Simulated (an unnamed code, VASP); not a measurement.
W2N: VASP beside the unnamed code

```
CELL_PARAMETERS angstrom
2.80103 0.00000 0.00000
-1.40052 2.42576 0.00000
0.00000 0.00000 17.48921
ATOMIC_POSITIONS crystal
W 0.00000 0.00000 0.07581
W 0.00000 0.00000 0.92419
W 0.33333 0.66667 0.26206
W 0.66667 0.33333 0.73794
W 0.33333 0.66667 0.41756
W 0.66667 0.33333 0.58244
N 0.00000 0.00000 0.50000
N 0.33333 0.66667 0.15053
N 0.66667 0.33333 0.84947
```

Alike in both runs: functional PBEsol; k mesh 15 × 15 × 2; occupations gaussian, width 0.1 eV; no spin polarisation.

The unnamed code relaxed the structure, and its values are those at the end. VASP's run is a single point on that final structure, the one shown.

```csv
,VASP,unnamed code
version,VASP 6.6.1,unnamed code
potentials or method,"VASP PAW PBE potentials, release 64 (W_sv, N)","scalar-relativistic, plane waves, PAW"
plane-wave cutoff (eV),600,420
valence electrons in the cell,99,99
```

The unnamed code gave:

- gap on the k mesh at the Fermi level (eV): none
- pressure (GPa): 0.0
- rms of the force components (eV/Å): 0.000

Q: Which values does VASP return?

A: gap on the k mesh at the Fermi level (eV): none; pressure (GPa): 1.0; rms of the force components (eV/Å): 0.040.

VASP's potentials were made for PBE, not for PBEsol, and the unnamed code warns of the same on its side. A gap of «none» marks a metal or a gap that the smearing closes.

Spin-orbit coupling is off throughout.

Run times:

- unnamed code: 13 s of wall time on 8 threads of an Intel Xeon 6975P-C (Granite Rapids), started by `dft run input.yaml --threads 8 --pin off --max-ram 24576MiB --backend cpu --events-out ev --progress --plain --runs-dir out`.

Each time is that of a single run on a host shared with other jobs, which can slow it. The unnamed code's time covers its whole relaxation, of 7 steps. The unnamed code was a development build. These times show the scale of the cost.
